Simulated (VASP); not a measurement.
# Ti (P6_3/mmc) in VASP: a series of runs

The runs below take Ti through single point, with PBEsol.

Program: VASP 6.6.1. These are calculated values, not measurements. Logs are shortened: lines on timing, memory, paths and dates and some standing lists are left out, and cuts for length are marked.

**1. The cell of the first run**

Symmetry: P6_3/mmc, No. 194, hexagonal system. The conventional cell has a = 2.940 Å, b = 2.940 Å, c = 4.468 Å, α = 90.00°, β = 90.00°, γ = 120.00°. Ti (site symmetry -6m2) has 12 Ti at 2.81 to 2.94 Å within 3.7 Å.

**2. Single point, PBEsol**

Contents of INCAR:

```
ALGO = Fast
EDIFF = 1E-6
ENCUT = 520
GGA = PS
ISIF = 2
ISMEAR = 0
LASPH = True
LCHARG = False
LREAL = False
LWAVE = False
NBANDS = 19
NELM = 100
PREC = Accurate
SIGMA = 0.15
```

Contents of KPOINTS:

```
k-points
0
Gamma
  24 24 14
```

Contents of POSCAR:

```
Ti
1.0
    2.9401721273      0.0000000000      0.0000000000
   -1.4700860637      2.5462637538      0.0000000000
    0.0000000000      0.0000000000      4.4677330012
Ti
2
Direct
    0.3333333333      0.6666666667      0.2500000000
    0.6666666667      0.3333333333      0.7500000000
```

Potentials or basis: VASP PAW PBE potentials, release 64 (Ti_sv).

Run with:

```sh
$ cat potpaw_PBE.64/Ti_sv/POTCAR > POTCAR
$ mpirun -np 1 vasp_std > vasp.out
```

OUTCAR:

```text
EDIFF = 1E-6
   ENCUT = 520
   GGA = PS
   ISIF = 2
   ISMEAR = 0
   LASPH = True
   LREAL = False
   NELM = 100
   PREC = Accurate

 ion  position               nearest neighbor table
   1  0.333  0.667  0.250-   2 2.81   2 2.81   2 2.81   2 2.81   2 2.81   2 2.81
   2  0.667  0.333  0.750-   1 2.81   1 2.81   1 2.81   1 2.81   1 2.81   1 2.81

  LATTYP: Found a hexagonal cell.
 ALAT       =     2.9401721273
 C/A-ratio  =     1.5195481107

  Lattice vectors:

 A1 = (   2.9401721273,   0.0000000000,   0.0000000000)
 A2 = (  -1.4700860637,   2.5462637538,   0.0000000000)
 A3 = (   0.0000000000,   0.0000000000,   4.4677330012)

Analysis of symmetry for initial positions (statically):
=====================================================================
 Subroutine PRICEL returns:
 Original cell was already a primitive cell.

 Routine SETGRP: Setting up the symmetry group for a
 hexagonal supercell.

 Subroutine GETGRP returns: Found 24 space group operations
 (whereof 12 operations were pure point group operations)
 out of a pool of 24 trial point group operations.

The static configuration has the point symmetry D_3d.
 The point group associated with its full space group is D_6h.

Analysis of symmetry for dynamics (positions and initial velocities):
=====================================================================
 Subroutine PRICEL returns:
 Original cell was already a primitive cell.

 Routine SETGRP: Setting up the symmetry group for a
 hexagonal supercell.

 Subroutine GETGRP returns: Found 24 space group operations
 (whereof 12 operations were pure point group operations)
 out of a pool of 24 trial point group operations.

The dynamic configuration has the point symmetry D_3d.
 The point group associated with its full space group is D_6h.

 Subroutine INISYM returns: Found 24 space group operations
 (whereof 12 operations are pure point group operations),
 and found     1 'primitive' translations

----------------------------------------------------------------------------------------

                                     Primitive cell

  volume of cell :      33.4475

  direct lattice vectors                    reciprocal lattice vectors
     2.940172127  0.000000000  0.000000000     0.340116142  0.196366146  0.000000000
    -1.470086064  2.546263754  0.000000000     0.000000000  0.392732292  0.000000000
     0.000000000  0.000000000  4.467733001     0.000000000  0.000000000  0.223827162

  length of vectors
     2.940172127  2.940172127  4.467733001     0.392732292  0.392732292  0.223827162

[... 75 lines left out ...]
   LNONCOLLINEAR =      F non collinear calculations
   LSORBIT =      F    spin-orbit coupling
   LASPH  =      T    aspherical Exc in radial PAW
   ENCUT  =  520.0 eV  38.22 Ry    6.18 a.u.   5.47  5.47  8.31*2*pi/ulx,y,z
   NELM   =    100;   NELMIN=  2; NELMDL= -5     # of ELM steps
   EDIFF  = 0.1E-05   stopping-criterion for ELM
   LREAL  =      F    real-space projection
   EDIFFG = 0.1E-04   stopping-criterion for IOM
   NSW    =      0    number of steps for IOM
   IBRION =     -1    ionic relax: 0-MD 1-quasi-New 2-CG
   NFREE  =      0    steps in history (QN), initial steepest desc. (CG)
   ISIF   =      2    stress and relaxation
   ISYM   =      2    0-nonsym 1-usesym 2-fastsym
   POTIM  = 0.5000    time-step for ionic-motion
   TEBEG  =    0.0;   TEEND  =   0.0 temperature during run
   PSTRESS=    0.0 pullay stress
   NELECT =      24.0000    total number of electrons
   NUPDOWN=      -1.0000    fix difference up-down
   EMIN   =  10.00;   EMAX   =-10.00  energy-range for DOS
   EFERMI =   0.00;   METHOD = LEGACY
   ISMEAR =     0;   SIGMA  =   0.15  broadening in eV -4-tet -1-fermi 0-gaus
   EFERMI_NEDOS =   21; number of points for ismear=-14 and -15
   IALGO  =     68    algorithm
   IMIX   =      4    mixing-type and parameters
     AMIX     =   0.40;   BMIX     =  1.00
     AMIX_MAG =   1.60;   BMIX_MAG =  1.00
  volume/ion in A,a.u.               =      16.72       112.86
  Fermi-wavevector in a.u.,A,eV,Ry     =   1.465629  2.769638 29.226255  2.148069
  Thomas-Fermi vector in A             =   2.581463
   LORBIT       =      0    0 simple, 1 ext, 2 COOP (PROOUT), +10 PAW based schemes
   GGA     = PS    functional components
   LHFCALC =     F    Hartree Fock is set to
   AEXX    =    0.0000 exact exchange contribution
   IVDW    =     0    specifies the selected vdW correction
   LEPSILON=     F    determine dielectric tensor
   LRPA    =     F    only Hartree local field effects (RPA)
 non-spin polarized calculation
 RMM-DIIS sequential band-by-band and
 Gauss-broadening in eV      SIGMA  =   0.15
  energy-cutoff  :      520.00
  volume of cell :       33.45
 maximum number of plane-waves:       929
 NGX is ok and might be reduce to    24

 number of electron      23.9999988 magnetization

 Free energy of the ion-electron system (eV)
  ---------------------------------------------------
  ext. energy  EPLUGINS =         0.00000000
  ---------------------------------------------------
  free energy    TOTEN  =       -16.67718426 eV

  energy without entropy =      -16.65445824  energy(sigma->0) =      -16.66582125

 E-fermi :   8.6220     XC(G=0): -11.8159

 val. band max:        8.6215176939   @ k =   0.3333   0.3333   0.2857
 cond. band min:       8.6256529749   @ k =   0.3750   0.2500   0.2857
 fundamental gap:      0.0041352810
 Fermi energy:         8.6219585065

 k-point     1 :       0.0000    0.0000    0.0000
  band No.  band energies     occupation
      1     -47.9674      2.00000
      2     -47.7795      2.00000
      3     -24.7387      2.00000
      4     -24.0064      2.00000
      5     -24.0064      2.00000
      6     -23.8655      2.00000
[... 505 lines left out ...]
      6     -24.1656      2.00000
[... 11 lines left out ...]
     18      12.4509      0.00000
     19      13.1068      0.00000

 [... further k-points ...]
[... 5 lines left out ...]
  --------------------------------------------------------------------------------------
  -------------------------------------------------------------------------------------
  Total       -0.3919883     -0.3919883      0.5610019      0.0000000      0.0000000      0.0000000
  in kB      -18.7767464    -18.7767464     26.8727136      0.0000000      0.0000000      0.0000000
  external PRESSURE =      -3.5602598 kB  Pullay stress =       0.0000000 kB

 VOLUME and BASIS-vectors are now :
 -----------------------------------------------------------------------------
  energy-cutoff  :      520.00
  volume of cell :       33.45
      direct lattice vectors                 reciprocal lattice vectors
     2.940172127  0.000000000  0.000000000     0.340116142  0.196366146  0.000000000
    -1.470086064  2.546263754  0.000000000     0.000000000  0.392732292  0.000000000
     0.000000000  0.000000000  4.467733001     0.000000000  0.000000000  0.223827162

 POSITION                                       TOTAL-FORCE (eV/Angst)
 -----------------------------------------------------------------------------------
     -0.00000      1.69751      1.11693         0.000000     -0.000000      0.000000
      1.47009      0.84875      3.35080        -0.000000      0.000000      0.000000
 -----------------------------------------------------------------------------------
    total drift:                               -0.000000      0.000000     -0.000000

  FREE ENERGIE OF THE ION-ELECTRON SYSTEM (eV)
  ---------------------------------------------------
  free  energy   TOTEN  =       -16.6771842610 eV

  energy  without entropy=      -16.6544582430  energy(sigma->0) =      -16.66582125
```

OSZICAR:

```text
N       E                     dE             d eps       ncg     rms          rms(c)
DAV:   1     0.262559137217E+03    0.26256E+03   -0.13059E+04 18576   0.159E+03
DAV:   2     0.113289736148E+02   -0.25123E+03   -0.24716E+03 19059   0.442E+02
DAV:   3    -0.176459507778E+02   -0.28975E+02   -0.28636E+02 34390   0.124E+02
[... 28 lines left out ...]
RMM:  32    -0.166771802837E+02   -0.14386E-05   -0.18211E-05 19172   0.170E-02    0.166E-02
RMM:  33    -0.166771817214E+02   -0.14378E-05   -0.17515E-05 19059   0.156E-02    0.171E-02
RMM:  34    -0.166771826896E+02   -0.96820E-06   -0.12095E-05 18506   0.144E-02    0.179E-02
RMM:  35    -0.166771835642E+02   -0.87457E-06   -0.11381E-05 18324   0.133E-02    0.183E-02
RMM:  36    -0.166771842610E+02   -0.69676E-06   -0.87155E-06 17980   0.122E-02
   1 F= -.16677184E+02 E0= -.16665821E+02  d E =-.227260E-01
```

stdout:

```text
POSCAR found type information on POSCAR Ti
 POSCAR found :  1 types and       2 ions
 scaLAPACK will be used
 -----------------------------------------------------------------------------
|                                                                             |
|                                                                             |
|     You enforced a specific xc type in the INCAR file but a different       |
|     I HOPE YOU KNOW WHAT YOU ARE DOING!                                     |
|                                                                             |
 -----------------------------------------------------------------------------

 LDA part: xc-table for (Slater+PW92), standard interpolation
 POSCAR, INCAR and KPOINTS ok, starting setup
 FFT: planning ... GRIDC
 FFT: planning ... GRID_SOFT
 FFT: planning ... GRID
 WAVECAR not read
 entering main loop
WARNING in EDDRMM: call to ZHEGV failed, returncode =   6  3      9
WARNING in EDDRMM: call to ZHEGV failed, returncode =   6  3     15
WARNING in EDDRMM: call to ZHEGV failed, returncode =   8  4      4
WARNING in EDDRMM: call to ZHEGV failed, returncode =   6  3      3
WARNING in EDDRMM: call to ZHEGV failed, returncode =   8  4      9
WARNING in EDDRMM: call to ZHEGV failed, returncode =   8  4      6
WARNING in EDDRMM: call to ZHEGV failed, returncode =   6  3      3
WARNING in EDDRMM: call to ZHEGV failed, returncode =   6  3      8
WARNING in EDDRMM: call to ZHEGV failed, returncode =   8  4      3
WARNING in EDDRMM: call to ZHEGV failed, returncode =   6  3     10
WARNING in EDDRMM: call to ZHEGV failed, returncode =   8  4      4
WARNING in EDDRMM: call to ZHEGV failed, returncode =   8  4      4
```

It took 12 min on 1 thread of Intel Xeon Platinum 8375C at 2.90GHz (Ice Lake), shared host; peak memory 0.36 GiB.

Results:

| Item | Value |
| --- | --- |
| Free energy | -16.6772 eV |
| Pressure | -0.4 GPa |
| Band gap on the k mesh | zero (bands 12 and 13 overlap by 1.20 eV) |

Levels at points of the mesh, in eV from the Fermi level:
```csv
k point,band 9,band 10,band 11,band 12,band 13,band 14,band 15,band 16
"(0.00, 0.00, 0.00)",-6.30,-2.79,0.73,0.73,1.18,1.29,1.33,1.33
"(0.50, 0.00, 0.00)",-2.45,-2.31,-1.90,-0.74,0.26,0.82,1.40,3.35
"(0.00, 0.00, 0.50)",-4.29,-4.29,0.25,0.25,0.55,0.55,0.55,0.55
"(0.50, 0.00, 0.50)",-2.65,-2.65,-0.78,-0.78,1.40,1.40,1.67,1.67
```

Caveat: the PAW data sets were made with another functional, which shifts forces and pressure a little.

**3. Single point, PBEsol**

Contents of INCAR:

```
SYSTEM = Ti
  PREC = Accurate
  ENCUT = 520
  EDIFF = 1E-6
  ISMEAR = 0
  SIGMA = 0.15
  LREAL = .FALSE.
  LASPH = .TRUE.
  NELM = 60
  ALGO = Fast
  ISIF = 2
  LWAVE = .FALSE.
  LCHARG = .TRUE.
  GGA = PS
  LELF = .TRUE.
  LVHAR = .TRUE.
  NBANDS = 19
```

Contents of KPOINTS:

```
Automatic mesh
0
G
  24 24 14
  0 0 0
```

Contents of POSCAR:

```
Ti
1.0
    2.8536458056      0.0000000000      0.0000000000
   -1.4268229028      2.4713297610      0.0000000000
    0.0000000000      0.0000000000      4.7427757261
Ti
2
Direct
    0.3333333333      0.6666666667      0.2500000000
    0.6666666667      0.3333333333      0.7500000000
```

Potentials or basis: VASP PAW PBE potentials, release 64 (Ti_sv).

Run with:

```sh
$ cat potpaw_PBE.64/Ti_sv/POTCAR > POTCAR
$ mpirun -np 1 vasp_std > vasp.out
```

OUTCAR:

```text
SYSTEM = Ti
   PREC = Accurate
   ENCUT = 520
   EDIFF = 1E-6
   ISMEAR = 0
   LREAL = .FALSE.
   LASPH = .TRUE.
   NELM = 60
   ISIF = 2
   GGA = PS

 ion  position               nearest neighbor table
   1  0.333  0.667  0.250-   2 2.89   2 2.89   2 2.89   2 2.89   2 2.89   2 2.89
   2  0.667  0.333  0.750-   1 2.89   1 2.89   1 2.89   1 2.89   1 2.89   1 2.89

  LATTYP: Found a hexagonal cell.
 ALAT       =     2.8536458056
 C/A-ratio  =     1.6620057461

  Lattice vectors:

 A1 = (   2.8536458056,   0.0000000000,   0.0000000000)
 A2 = (  -1.4268229028,   2.4713297610,   0.0000000000)
 A3 = (   0.0000000000,   0.0000000000,   4.7427757261)

Analysis of symmetry for initial positions (statically):
=====================================================================
 Subroutine PRICEL returns:
 Original cell was already a primitive cell.

 Routine SETGRP: Setting up the symmetry group for a
 hexagonal supercell.

 Subroutine GETGRP returns: Found 24 space group operations
 (whereof 12 operations were pure point group operations)
 out of a pool of 24 trial point group operations.

The static configuration has the point symmetry D_3d.
 The point group associated with its full space group is D_6h.

Analysis of symmetry for dynamics (positions and initial velocities):
=====================================================================
 Subroutine PRICEL returns:
 Original cell was already a primitive cell.

 Routine SETGRP: Setting up the symmetry group for a
 hexagonal supercell.

 Subroutine GETGRP returns: Found 24 space group operations
 (whereof 12 operations were pure point group operations)
 out of a pool of 24 trial point group operations.

The dynamic configuration has the point symmetry D_3d.
 The point group associated with its full space group is D_6h.

 Subroutine INISYM returns: Found 24 space group operations
 (whereof 12 operations are pure point group operations),
 and found     1 'primitive' translations

[... 107 lines left out ...]
   EMIN   =  10.00;   EMAX   =-10.00  energy-range for DOS
   EFERMI =   0.00;   METHOD = LEGACY
   ISMEAR =     0;   SIGMA  =   0.15  broadening in eV -4-tet -1-fermi 0-gaus
   EFERMI_NEDOS =   21; number of points for ismear=-14 and -15
   IALGO  =     68    algorithm
   IMIX   =      4    mixing-type and parameters
     AMIX     =   0.40;   BMIX     =  1.00
     AMIX_MAG =   1.60;   BMIX_MAG =  1.00
  volume/ion in A,a.u.               =      16.72       112.86
  Fermi-wavevector in a.u.,A,eV,Ry     =   1.465629  2.769638 29.226255  2.148069
  Thomas-Fermi vector in A             =   2.581463
   LORBIT       =      0    0 simple, 1 ext, 2 COOP (PROOUT), +10 PAW based schemes
   GGA     = PS    functional components
   LHFCALC =     F    Hartree Fock is set to
   AEXX    =    0.0000 exact exchange contribution
   IVDW    =     0    specifies the selected vdW correction
   LEPSILON=     F    determine dielectric tensor
   LRPA    =     F    only Hartree local field effects (RPA)
 non-spin polarized calculation
 RMM-DIIS sequential band-by-band and
 Gauss-broadening in eV      SIGMA  =   0.15
  energy-cutoff  :      520.00
  volume of cell :       33.45
 maximum number of plane-waves:       918
 NGX is ok and might be reduce to    24

 number of electron      23.9999998 magnetization

 Free energy of the ion-electron system (eV)
  ---------------------------------------------------
  ext. energy  EPLUGINS =         0.00000000
  ---------------------------------------------------
  free energy    TOTEN  =       -16.67144709 eV

  energy without entropy =      -16.64789115  energy(sigma->0) =      -16.65966912

 E-fermi :   8.5935     XC(G=0): -11.8165

 val. band max:        8.5917920826   @ k =   0.0417   0.0417   0.4286
 cond. band min:       8.5998623765   @ k =   0.2500   0.2083   0.4286
 fundamental gap:      0.0080702938
 Fermi energy:         8.5934834765

 k-point     1 :       0.0000    0.0000    0.0000
  band No.  band energies     occupation
      1     -47.9355      2.00000
      2     -47.7998      2.00000
      3     -24.6301      2.00000
      4     -23.9012      2.00000
      5     -23.9012      2.00000
      6     -23.8957      2.00000
[... 505 lines left out ...]
      6     -24.0814      2.00000
[... 11 lines left out ...]
     18      12.4088      0.00000
     19      13.2016      0.00000

 [... further k-points ...]
[... 5 lines left out ...]
  --------------------------------------------------------------------------------------
  -------------------------------------------------------------------------------------
  Total        0.2885321      0.2885321     -0.8334381      0.0000000     -0.0000000      0.0000000
  in kB       13.8210582     13.8210582    -39.9227622      0.0000000     -0.0000000      0.0000000
  external PRESSURE =      -4.0935486 kB  Pullay stress =       0.0000000 kB

 VOLUME and BASIS-vectors are now :
 -----------------------------------------------------------------------------
  energy-cutoff  :      520.00
  volume of cell :       33.45
      direct lattice vectors                 reciprocal lattice vectors
     2.853645806  0.000000000  0.000000000     0.350428914  0.202320228  0.000000000
    -1.426822903  2.471329761  0.000000000     0.000000000  0.404640455  0.000000000
     0.000000000  0.000000000  4.742775726     0.000000000  0.000000000  0.210846993

 POSITION                                       TOTAL-FORCE (eV/Angst)
 -----------------------------------------------------------------------------------
     -0.00000      1.64755      1.18569         0.000000      0.000000      0.000000
      1.42682      0.82378      3.55708        -0.000000      0.000000      0.000000
 -----------------------------------------------------------------------------------
    total drift:                               -0.000000      0.000000     -0.000000

  FREE ENERGIE OF THE ION-ELECTRON SYSTEM (eV)
  ---------------------------------------------------
  free  energy   TOTEN  =       -16.6714470922 eV

  energy  without entropy=      -16.6478911496  energy(sigma->0) =      -16.65966912
```

OSZICAR:

```text
N       E                     dE             d eps       ncg     rms          rms(c)
DAV:   1     0.262284444249E+03    0.26228E+03   -0.13033E+04 18576   0.159E+03
DAV:   2     0.114516715818E+02   -0.25083E+03   -0.24675E+03 19089   0.442E+02
DAV:   3    -0.176096852478E+02   -0.29061E+02   -0.28713E+02 34329   0.124E+02
[... 30 lines left out ...]
RMM:  34    -0.166714442089E+02   -0.13846E-05   -0.13335E-05 18814   0.157E-02    0.378E-02
RMM:  35    -0.166714451782E+02   -0.96934E-06   -0.11634E-05 16962   0.135E-02    0.348E-02
RMM:  36    -0.166714456237E+02   -0.44549E-06   -0.12136E-05 22681   0.231E-02    0.217E-02
RMM:  37    -0.166714465068E+02   -0.88305E-06   -0.10702E-05 23243   0.224E-02    0.105E-02
RMM:  38    -0.166714470922E+02   -0.58547E-06   -0.64713E-06 18459   0.167E-02
   1 F= -.16671447E+02 E0= -.16659669E+02  d E =-.235559E-01
```

stdout:

```text
POSCAR found type information on POSCAR Ti
 POSCAR found :  1 types and       2 ions
 scaLAPACK will be used
 -----------------------------------------------------------------------------
|                                                                             |
|                                                                             |
|     You enforced a specific xc type in the INCAR file but a different       |
[... 30 lines left out ...]
WARNING in EDDRMM: call to ZHEGV failed, returncode =   6  3      9
WARNING in EDDRMM: call to ZHEGV failed, returncode =   8  4     10
WARNING in EDDRMM: call to ZHEGV failed, returncode =   6  3      8
WARNING in EDDRMM: call to ZHEGV failed, returncode =   6  3     11
WARNING in EDDRMM: call to ZHEGV failed, returncode =   8  4     12
WARNING in EDDRMM: call to ZHEGV failed, returncode =   6  3     14
WARNING in EDDRMM: call to ZHEGV failed, returncode =   8  4     13
```

It took 12 min on 1 thread of Intel Xeon Platinum 8375C at 2.90GHz (Ice Lake), shared host; peak memory 0.35 GiB.

Results:

```yaml
Free_energy: -16.6714 eV
Pressure: -0.4 GPa
Band_gap_on_the_k_mesh: zero (bands 12 and 13 overlap by 0.92 eV)
```

Levels at points of the mesh, in eV from the Fermi level:
```tsv
k point	band 10	band 11	band 12	band 13	band 14	band 15
(0.00, 0.00, 0.00)	-2.80	0.47	0.63	0.87	0.87	1.32
(0.50, 0.00, 0.00)	-2.24	-1.99	-0.37	0.49	0.75	1.07
(0.00, 0.00, 0.50)	-4.48	-0.09	-0.09	0.84	0.84	0.84
(0.50, 0.00, 0.50)	-2.64	-0.95	-0.95	1.51	1.51	1.96
```

Caveat: the stress differs along the axes, from -4 to 1 GPa; the PAW data sets were made with another functional, which shifts forces and pressure a little.
